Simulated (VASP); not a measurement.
A run of VASP 6.6.1 is set up as follows.

File POSCAR:

```
H
1.0
    7.1137870000      0.0000000000      0.0000000000
    0.0000000000      7.1137870000      0.0000000000
    0.0000000000      0.0000000000      7.1137870000
H
24
Direct
    0.3585713207     -0.0006747461      0.8989585997
    0.3753415726      0.0957155450      0.8640404893
    0.4662917234      0.8346749769      0.1777393672
    0.4031326774      0.7556031689      0.1796089762
    0.9351278018      0.4201559591      0.1051901048
    0.8329318828      0.4172461166      0.1310975434
    0.7088067157      0.1175042210      0.1901799984
    0.7316918541      0.0838934312      0.0988081313
    0.3279266022      0.6739729486      0.5412728832
    0.3284607762      0.7139375975      0.6381973483
    0.7656119026      0.3800929097      0.4439548162
    0.7826773560      0.4401874838      0.5215646743
    0.1113049913      0.0410189397      0.4761177134
    0.1861034074      0.1084654348      0.4420992644
    0.3810769144      0.2820298106      0.5529825394
    0.4502383892      0.2330826042      0.6170693612
    0.6502022059      0.7503176578      0.7415740730
    0.6191217139      0.7417849311      0.6415570216
    0.0714809145      0.6287790174      0.4149407341
    0.0322894121      0.5450823872      0.3648267793
    0.6809453249      0.0505778427      0.7068387063
    0.7702929537      0.1070737710      0.7049972118
    0.9658287492      0.5620916117      0.8378659637
    0.9994957679      0.5654934566      0.7425861921
```

INCAR.step1

```
SYSTEM = H
PREC = Accurate
ENCUT = 520
ISMEAR = -1
SIGMA = 0.05
LREAL = Auto
LASPH = .True.
NELM = 60
NBANDS = 30
GGA = PE
ALGO = Normal
EDIFF = 1E-4
LWAVE = .True.
LCHARG = .False.
```

Contents of INCAR.step2:

```
SYSTEM = H
PREC = Accurate
ENCUT = 520
EDIFF = 1E-6
ISMEAR = -1
SIGMA = 0.05
LREAL = Auto
LASPH = .True.
NELM = 60
ALGO = Normal
ISIF = 2
LWAVE = .False.
LCHARG = .False.
METAGGA = R2SCAN
LMIXTAU = .True.
NBANDS = 30
ISTART = 1
```

The input KPOINTS:

```
Automatic mesh
0
Gamma
  1 1 1
  0 0 0
```

Potentials or basis: VASP PAW PBE potentials, release 64 (H).

The run is started by

```console
$ cat potpaw_PBE.64/H/POTCAR > POTCAR
$ cp INCAR.step1 INCAR
$ mpirun -np 1 vasp_gam > vasp.out
$ cp INCAR.step2 INCAR
$ mpirun -np 1 vasp_gam > vasp.out
```

Task: Predict the pressure.

Result: 0.7 GPa.

Task: Estimate the largest force.

Result: 1.311 eV/Å.

Stress tensor (GPa, compression positive):
```
0.53 0.46 0.02
0.46 0.70 0.23
0.02 0.23 0.96
```

Caveat: the k points lie up to 0.88 Å⁻¹ apart, too coarse for converged energies, forces and pressures; the atoms stand as in a frame of molecular dynamics; the PAW data sets were made with another functional, which shifts forces and pressure a little.

Timing: the r2SCAN single point behind this (24 atoms in its input) took 3 min (wall time) on one MPI rank of Intel Xeon Platinum 8259CL (Skylake/Cascade Lake). The host was shared with other jobs.
